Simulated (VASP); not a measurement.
# Ge4W (Im-3m) in VASP: further runs

Runs on Ge4W. Level: PBE. Tasks: single point, relaxation of cell and atoms.

Program: VASP 6.6.1. These are calculated values, not measurements. Logs are shortened: lines on timing, memory, paths and dates and some standing lists are left out, and cuts for length are marked.

## (1) The cell of the first run

Symmetry: Im-3m, No. 229, cubic system. Conventional cell: a = 5.923 Å, b = 5.923 Å, c = 5.923 Å, α = 90.00°, β = 90.00°, γ = 90.00°. Ge (site symmetry -3m) has 2 W at 2.56 Å and 6 Ge at 2.96 Å within 3.4 Å. Within 3.4 Å of W (site symmetry m-3m) lie 8 Ge at 2.56 Å.

The cell was generated, and may not be a known phase.

## (2) Single point, PBE

File INCAR:

```
  PREC = Accurate
  ENCUT = 520
  EDIFF = 1E-7
  ISMEAR = 0
  SIGMA = 0.1
  LREAL = False
  LASPH = True
  NELM = 60
  ALGO = Normal
  ISIF = 2
  LWAVE = False
  LCHARG = True
  GGA = PE
  LELF = True
  LVHAR = True
  NBANDS = 43
```

File KPOINTS:

```
regular mesh
0
Gamma
  4 4 4
```

File POSCAR:

```
Ge4W
1.0
   -2.9617490394      2.9617490394      2.9617490394
    2.9617490394     -2.9617490394      2.9617490394
    2.9617490394      2.9617490394     -2.9617490394
Ge W
4 1
Direct
    0.0000000000      0.0000000000      0.5000000000
    0.0000000000      0.5000000000      0.0000000000
    0.5000000000      0.0000000000      0.0000000000
    0.5000000000      0.5000000000      0.5000000000
    0.0000000000      0.0000000000      0.0000000000
```

Potentials or basis: VASP PAW PBE potentials, release 64 (Ge_d, W_sv).

On the command line:

```
cat potpaw_PBE.64/Ge_d/POTCAR potpaw_PBE.64/W_sv/POTCAR > POTCAR
mpirun -np 1 vasp_std > vasp.out
```

OUTCAR:

```text
PREC = Accurate
   ENCUT = 520
   EDIFF = 1E-7
   ISMEAR = 0
   LREAL = False
   LASPH = True
   NELM = 60
   ISIF = 2
   GGA = PE

 ion  position               nearest neighbor table
   1  0.000  0.000  0.500-   5 2.56   5 2.56
   2  0.000  0.500  0.000-   5 2.56   5 2.56
   3  0.500  0.000  0.000-   5 2.56   5 2.56
   4  0.500  0.500  0.500-   5 2.56   5 2.56
   5  0.000  0.000  0.000-   1 2.56   2 2.56   3 2.56   4 2.56   1 2.56   2 2.56   3 2.56   4 2.56

  LATTYP: Found a body centered cubic cell.
 ALAT       =     5.9234980788

  Lattice vectors:

 A1 = (  -2.9617490394,   2.9617490394,   2.9617490394)
 A2 = (   2.9617490394,  -2.9617490394,   2.9617490394)
 A3 = (   2.9617490394,   2.9617490394,  -2.9617490394)

Analysis of symmetry for initial positions (statically):
=====================================================================
 Subroutine PRICEL returns:
 Original cell was already a primitive cell.

 Routine SETGRP: Setting up the symmetry group for a
 body centered cubic supercell.

 Subroutine GETGRP returns: Found 48 space group operations
 (whereof 48 operations were pure point group operations)
 out of a pool of 48 trial point group operations.

The static configuration has the point symmetry O_h .

Analysis of symmetry for dynamics (positions and initial velocities):
=====================================================================
 Subroutine PRICEL returns:
 Original cell was already a primitive cell.

 Routine SETGRP: Setting up the symmetry group for a
 body centered cubic supercell.

 Subroutine GETGRP returns: Found 48 space group operations
 (whereof 48 operations were pure point group operations)
 out of a pool of 48 trial point group operations.

The dynamic configuration has the point symmetry O_h .

 Subroutine INISYM returns: Found 48 space group operations
 (whereof 48 operations are pure point group operations),
 and found     1 'primitive' translations

----------------------------------------------------------------------------------------

                                     Primitive cell

  volume of cell :     103.9213

  direct lattice vectors                    reciprocal lattice vectors
[... 73 lines left out ...]
   LASPH  =      T    aspherical Exc in radial PAW
   ENCUT  =  520.0 eV  38.22 Ry    6.18 a.u.   9.54  9.54  9.54*2*pi/ulx,y,z
   NELM   =     60;   NELMIN=  2; NELMDL= -5     # of ELM steps
   EDIFF  = 0.1E-06   stopping-criterion for ELM
   LREAL  =      F    real-space projection
   EDIFFG = 0.1E-05   stopping-criterion for IOM
   NSW    =      0    number of steps for IOM
   IBRION =     -1    ionic relax: 0-MD 1-quasi-New 2-CG
   NFREE  =      0    steps in history (QN), initial steepest desc. (CG)
   ISIF   =      2    stress and relaxation
   ISYM   =      2    0-nonsym 1-usesym 2-fastsym
   POTIM  = 0.5000    time-step for ionic-motion
   TEBEG  =    0.0;   TEEND  =   0.0 temperature during run
   PSTRESS=    0.0 pullay stress
   NELECT =      70.0000    total number of electrons
   NUPDOWN=      -1.0000    fix difference up-down
   EMIN   =  10.00;   EMAX   =-10.00  energy-range for DOS
   EFERMI =   0.00;   METHOD = LEGACY
   ISMEAR =     0;   SIGMA  =   0.10  broadening in eV -4-tet -1-fermi 0-gaus
   EFERMI_NEDOS =   21; number of points for ismear=-14 and -15
   IALGO  =     38    algorithm
   IMIX   =      4    mixing-type and parameters
     AMIX     =   0.40;   BMIX     =  1.00
     AMIX_MAG =   1.60;   BMIX_MAG =  1.00
  volume/ion in A,a.u.               =      20.78       140.26
  Fermi-wavevector in a.u.,A,eV,Ry     =   1.435068  2.711886 28.020127  2.059421
  Thomas-Fermi vector in A             =   2.554408
   LORBIT       =      0    0 simple, 1 ext, 2 COOP (PROOUT), +10 PAW based schemes
   GGA     = PE    functional components
   LHFCALC =     F    Hartree Fock is set to
   AEXX    =    0.0000 exact exchange contribution
   IVDW    =     0    specifies the selected vdW correction
   LEPSILON=     F    determine dielectric tensor
   LRPA    =     F    only Hartree local field effects (RPA)
 non-spin polarized calculation
 Gauss-broadening in eV      SIGMA  =   0.10
  energy-cutoff  :      520.00
  volume of cell :      103.92
 maximum number of plane-waves:      2811
 NGX is ok and might be reduce to    40

 number of electron      69.9999960 magnetization

 Free energy of the ion-electron system (eV)
  ---------------------------------------------------
  ext. energy  EPLUGINS =         0.00000000
  ---------------------------------------------------
  free energy    TOTEN  =       -29.11910105 eV

  energy without entropy =      -29.10881527  energy(sigma->0) =      -29.11395816

 E-fermi :   6.1785     XC(G=0): -10.8077

 val. band max:        6.1638016660   @ k =   0.5000   0.0000   0.0000
 cond. band min:       6.5027574193   @ k =   0.5000   0.5000   0.2500
 fundamental gap:      0.3389557533
 Fermi energy:         6.1785436435

 k-point     1 :       0.0000    0.0000    0.0000
  band No.  band energies     occupation
      1     -68.2061      2.00000
      2     -32.4854      2.00000
      3     -32.4854      2.00000
      4     -32.4854      2.00000
      5     -18.6311      2.00000
      6     -18.6311      2.00000
[... 357 lines left out ...]
     42      11.8337      0.00000
     43      12.7295      0.00000

------------------------ aborting loop because EDIFF is reached ----------------------------------------

  FORCE on cell =-STRESS in cart. coord.  units (eV):
  Direction    XX          YY          ZZ          XY          YZ          ZX
  --------------------------------------------------------------------------------------
  -------------------------------------------------------------------------------------
  Total        0.0198626      0.0198626      0.0198626      0.0000000      0.0000000      0.0000000
  in kB        0.3062262      0.3062262      0.3062262      0.0000000      0.0000000      0.0000000
  external PRESSURE =       0.3062262 kB  Pullay stress =       0.0000000 kB

 VOLUME and BASIS-vectors are now :
 -----------------------------------------------------------------------------
  energy-cutoff  :      520.00
  volume of cell :      103.92
      direct lattice vectors                 reciprocal lattice vectors
    -2.961749039  2.961749039  2.961749039     0.000000000  0.168819165  0.168819165
     2.961749039 -2.961749039  2.961749039     0.168819165  0.000000000  0.168819165
     2.961749039  2.961749039 -2.961749039     0.168819165  0.168819165  0.000000000

 POSITION                                       TOTAL-FORCE (eV/Angst)
 -----------------------------------------------------------------------------------
      1.48087      1.48087     -1.48087         0.000000      0.000000     -0.000000
      1.48087     -1.48087      1.48087         0.000000     -0.000000     -0.000000
     -1.48087      1.48087      1.48087        -0.000000      0.000000     -0.000000
      1.48087      1.48087      1.48087         0.000000     -0.000000      0.000000
      0.00000      0.00000      0.00000        -0.000000      0.000000     -0.000000
 -----------------------------------------------------------------------------------
    total drift:                                0.000000     -0.000000      0.000000

  FREE ENERGIE OF THE ION-ELECTRON SYSTEM (eV)
  ---------------------------------------------------
  free  energy   TOTEN  =       -29.1191010497 eV

  energy  without entropy=      -29.1088152696  energy(sigma->0) =      -29.11395816
```

OSZICAR:

```text
N       E                     dE             d eps       ncg     rms          rms(c)
DAV:   1     0.732540870981E+03    0.73254E+03   -0.34187E+04   818   0.418E+03
DAV:   2     0.981403796870E+02   -0.63440E+03   -0.61928E+03   688   0.925E+02
DAV:   3    -0.217872438835E+02   -0.11993E+03   -0.11784E+03   765   0.235E+02
DAV:   4    -0.296814443099E+02   -0.78942E+01   -0.77749E+01   789   0.647E+01
DAV:   5    -0.298773731641E+02   -0.19593E+00   -0.19530E+00   813   0.114E+01    0.204E+01
DAV:   6    -0.293508716845E+02    0.52650E+00   -0.20110E+00   818   0.643E+00    0.718E+00
DAV:   7    -0.291828672332E+02    0.16800E+00   -0.83109E-01   807   0.490E+00    0.435E+00
DAV:   8    -0.291179033933E+02    0.64964E-01   -0.26064E-01   826   0.342E+00    0.408E-01
DAV:   9    -0.291190510151E+02   -0.11476E-02   -0.25299E-02   829   0.110E+00    0.366E-01
DAV:  10    -0.291190575890E+02   -0.65739E-05   -0.18827E-03   735   0.322E-01    0.479E-02
DAV:  11    -0.291190983582E+02   -0.40769E-04   -0.17280E-04   882   0.113E-01    0.168E-02
DAV:  12    -0.291191008019E+02   -0.24437E-05   -0.13183E-05   842   0.272E-02    0.130E-02
DAV:  13    -0.291191010017E+02   -0.19983E-06   -0.29999E-06   797   0.182E-02    0.426E-03
DAV:  14    -0.291191010497E+02   -0.48034E-07   -0.71488E-07   687   0.454E-03
   1 F= -.29119101E+02 E0= -.29113958E+02  d E =-.102858E-01
```

Run time: 44 s. Hardware: 1 thread of Oxide Virtual Turin-like, shared host; peak memory 0.21 GiB.

What came out:

```yaml
Free_energy: -29.1191 eV
Pressure: 0.0 GPa
Band_gap_on_the_k_mesh: zero (bands 35 and 36 overlap by 2.62 eV)
```

Caveat: the k points lie up to 0.38 Å⁻¹ apart, too coarse for converged energies and pressures of a metal; spin-orbit coupling is left out, which moves the levels of the heavy elements.

## (3) Relaxation of cell and atoms, PBE

This run uses another cell than the first one, of 18.48 Å³/atom.

File INCAR:

```
SYSTEM = Ge4W
PREC = Accurate ; ENCUT = 600
EDIFF = 1E-6 ; ISMEAR = 0
SIGMA = 0.1 ; LREAL = .False.
LASPH = .True. ; NELM = 80
ALGO = Normal ; ISIF = 3
LWAVE = .False. ; LCHARG = .False.
GGA = PE ; IBRION = 2
NSW = 90 ; EDIFFG = -0.04
```

File KPOINTS:

```
regular mesh
0
Gamma
  4 4 4
  0 0 0
```

POSCAR, as its differences from that of step 2:

```diff
@@ -2,5 +2,5 @@
 1.0
-   -2.9617490394      2.9617490394      2.9617490394
-    2.9617490394     -2.9617490394      2.9617490394
-    2.9617490394      2.9617490394     -2.9617490394
+   -2.8477344400      2.8477344400      2.8477344400
+    2.8477344400     -2.8477344400      2.8477344400
+    2.8477344400      2.8477344400     -2.8477344400
 Ge W
```

Potentials or basis: VASP PAW PBE potentials, release 64 (Ge_d, W_sv).

On the command line:

```
cat potpaw_PBE.64/Ge_d/POTCAR potpaw_PBE.64/W_sv/POTCAR > POTCAR
mpirun -np 1 vasp_std > vasp.out
```

Wall time 1.7 min (1 thread of Oxide Virtual Turin-like, shared host); peak memory 0.22 GiB.

Results (log left out):

```
Free energy                           : -29.1185 eV
Relaxed volume                        : 20.85 Å³/atom
Relaxed cell                          : a = 5.135 Å, b = 5.135 Å, c = 5.135 Å, α = 109.47°, β = 109.47°, γ = 109.47°
Space group after relaxing (to 0.1 Å) : Im-3m (No. 229)
Energy gained by relaxing             : 94.4 meV/atom
Ionic steps                           : 3
Pressure after relaxing               : -0.2 GPa
Band gap on the k mesh                : zero (bands 35 and 36 overlap by 2.61 eV)
```

Step by step:
```tsv
step	energy change (eV)	largest force (eV/Å)	pressure (GPa)	volume (Å³)
1	0.0000	0.0000	14.35	92.38
2	-0.1207	0.0000	-8.41	116.31
3	-0.4719	0.0000	-0.19	104.24
```

Final structure:
```cif
data_structure
_symmetry_space_group_name_H-M 'P 1'
_symmetry_Int_Tables_number 1
_cell_length_a 5.1352
_cell_length_b 5.1352
_cell_length_c 5.1352
_cell_angle_alpha 109.471
_cell_angle_beta 109.471
_cell_angle_gamma 109.471
_cell_volume 104.24
loop_
_atom_site_label
_atom_site_type_symbol
_atom_site_fract_x
_atom_site_fract_y
_atom_site_fract_z
_atom_site_occupancy
Ge1 Ge 0.00000 0.00000 0.50000 1
Ge2 Ge 0.00000 0.50000 0.00000 1
Ge3 Ge 0.50000 0.00000 0.00000 1
Ge4 Ge 0.50000 0.50000 0.50000 1
W1 W 0.00000 0.00000 0.00000 1
```

Levels at points of the mesh, in eV from the Fermi level:
```csv
k point,band 31,band 32,band 33,band 34,band 35,band 36,band 37,band 38,band 39,band 40
"(0.00, 0.00, 0.00)",-3.01,-2.47,-2.47,-2.47,-1.51,-1.51,1.84,1.84,1.84,1.88
"(0.50, 0.00, 0.00)",-3.28,-2.92,-2.53,-0.70,-0.01,1.14,1.19,1.69,1.93,2.28
"(0.50, 0.50, 0.50)",-3.91,-3.91,-3.91,-3.63,1.10,1.10,2.65,2.65,2.65,5.65
```

Caveat: the k points lie up to 0.37 Å⁻¹ apart in the final cell, too coarse for converged energies and pressures of a metal; spin-orbit coupling is left out, which moves the levels of the heavy elements.

## (4) Single point, PBE

File INCAR:

```
SYSTEM = Ge4W
PREC = Accurate ; ENCUT = 520
EDIFF = 1E-7 ; ISMEAR = 0
SIGMA = 0.1 ; LREAL = .False.
LASPH = .True. ; NELM = 80
ALGO = Fast ; ISIF = 2
LWAVE = .False. ; LCHARG = .False.
GGA = PE ; NBANDS = 43
```

File KPOINTS:

```
Automatic mesh
0
Gamma
  10 10 10
  0 0 0
```

POSCAR, as its differences from that of step 3:

```diff
@@ -2,5 +2,5 @@
 1.0
-   -2.8477344400      2.8477344400      2.8477344400
-    2.8477344400     -2.8477344400      2.8477344400
-    2.8477344400      2.8477344400     -2.8477344400
+   -2.9604594905      2.9604594905      2.9604594905
+    2.9604594905     -2.9604594905      2.9604594905
+    2.9604594905      2.9604594905     -2.9604594905
 Ge W
```

On the command line:

```
cat potpaw_PBE.64/Ge_d/POTCAR potpaw_PBE.64/W_sv/POTCAR > POTCAR
mpirun -np 1 vasp_std > vasp.out
```

Wall time 5.4 min (1 thread of Oxide Virtual Turin-like, shared host); peak memory 0.31 GiB.

Results (log left out):

* Free energy: -28.9764 eV
* Pressure: 0.1 GPa
* Band gap on the k mesh: zero (bands 35 and 36 overlap by 2.62 eV)

Levels at points of the mesh, in eV from the Fermi level:
```
           k point  band 32  band 33  band 34  band 35  band 36  band 37  band 38  band 39
(0.00, 0.00, 0.00)    -2.69    -2.69    -2.69    -1.71    -1.71     1.67     1.67     1.67
(0.50, 0.00, 0.00)    -3.13    -2.74    -0.91    -0.22     0.96     1.00     1.49     1.75
(0.50, 0.50, 0.50)    -4.12    -4.12    -3.81     0.92     0.92     2.46     2.46     2.46
```

Caveat: spin-orbit coupling is left out, which moves the levels of the heavy elements.

## (5) Relaxation of cell and atoms, PBE

File INCAR:

```
  PREC = Accurate
  ENCUT = 600
  EDIFF = 1E-6
  ISMEAR = 0
  SIGMA = 0.1
  LREAL = False
  LASPH = True
  NELM = 60
  ALGO = Fast
  ISIF = 3
  LWAVE = False
  LCHARG = False
  GGA = PE
  IBRION = 2
  NSW = 100
  EDIFFG = -0.01
```

File KPOINTS:

```
regular mesh
0
Gamma
  10 10 10
```

POSCAR, as its differences from that of step 4:

```diff
@@ -2,5 +2,5 @@
 1.0
-   -2.9604594905      2.9604594905      2.9604594905
-    2.9604594905     -2.9604594905      2.9604594905
-    2.9604594905      2.9604594905     -2.9604594905
+   -2.9617490394      2.9617490394      2.9617490394
+    2.9617490394     -2.9617490394      2.9617490394
+    2.9617490394      2.9617490394     -2.9617490394
 Ge W
```

On the command line:

```
cat potpaw_PBE.64/Ge_d/POTCAR potpaw_PBE.64/W_sv/POTCAR > POTCAR
mpirun -np 1 vasp_std > vasp.out
```

Run time: 9.9 min. Hardware: 1 thread of Oxide Virtual Turin-like, shared host; peak memory 0.38 GiB.

Results (log left out):

* Free energy: -28.9770 eV
* Relaxed volume: 20.77 Å³/atom
* Relaxed cell: a = 5.129 Å, b = 5.129 Å, c = 5.129 Å, α = 109.47°, β = 109.47°, γ = 109.47°
* Space group after relaxing (to 0.1 Å): Im-3m (No. 229)
* Ionic steps: 3
* Pressure after relaxing: 0.0 GPa
* Band gap on the k mesh: zero (bands 35 and 36 overlap by 2.62 eV)

Final structure:
```yaml
crystal:
  lattice:
    - [-2.96120, 2.96120, 2.96120]
    - [2.96120, -2.96120, 2.96120]
    - [2.96120, 2.96120, -2.96120]
  atoms:
    - { symbol: Ge, position: [0.00000, 0.00000, 0.50000] }
    - { symbol: Ge, position: [0.00000, 0.50000, 0.00000] }
    - { symbol: Ge, position: [0.50000, 0.00000, 0.00000] }
    - { symbol: Ge, position: [0.50000, 0.50000, 0.50000] }
    - { symbol: W, position: [0.00000, 0.00000, 0.00000] }
```

Levels at points of the mesh, in eV from the Fermi level:
| k point | band 33 | band 34 | band 35 | band 36 | band 37 | band 38 |
| --- | --- | --- | --- | --- | --- | --- |
| (0.00, 0.00, 0.00) | -2.69 | -2.69 | -1.70 | -1.70 | 1.66 | 1.66 |
| (0.50, 0.00, 0.00) | -2.74 | -0.91 | -0.22 | 0.95 | 1.00 | 1.49 |
| (0.50, 0.50, 0.50) | -4.12 | -3.82 | 0.92 | 0.92 | 2.46 | 2.46 |

Caveat: spin-orbit coupling is left out, which moves the levels of the heavy elements.

## (6) Overview

```tsv
task	cell	k mesh	cutoff (eV)	gap on the mesh (eV)	pressure (GPa)	relaxed volume (Å³/atom)
single point	a = 5.130 Å, angles 109.5°, 5 atoms	4 × 4 × 4	520	none	0.0	-
relaxation of cell and atoms	relaxed from a = 4.932 Å, angles 109.5°, 5 atoms	4 × 4 × 4	600	none	-0.2	20.85
single point	a = 5.128 Å, angles 109.5°, 5 atoms	10 × 10 × 10	520	none	0.1	-
relaxation of cell and atoms	relaxed from a = 5.130 Å, angles 109.5°, 5 atoms	10 × 10 × 10	600	none	0.0	20.77
```

Alike in all rows: level PBE; potentials or basis VASP PAW PBE potentials, release 64 (Ge_d, W_sv); no spin polarisation; smearing gaussian 0.1 eV.

Caveats: some runs use coarse meshes; spin-orbit coupling is left out, which moves the levels of the heavy elements.

Total energies depend on the potentials used, so only differences within one code and one set of settings carry meaning.

The gap in the log of VASP goes by the Fermi energy; the results here count the filled bands.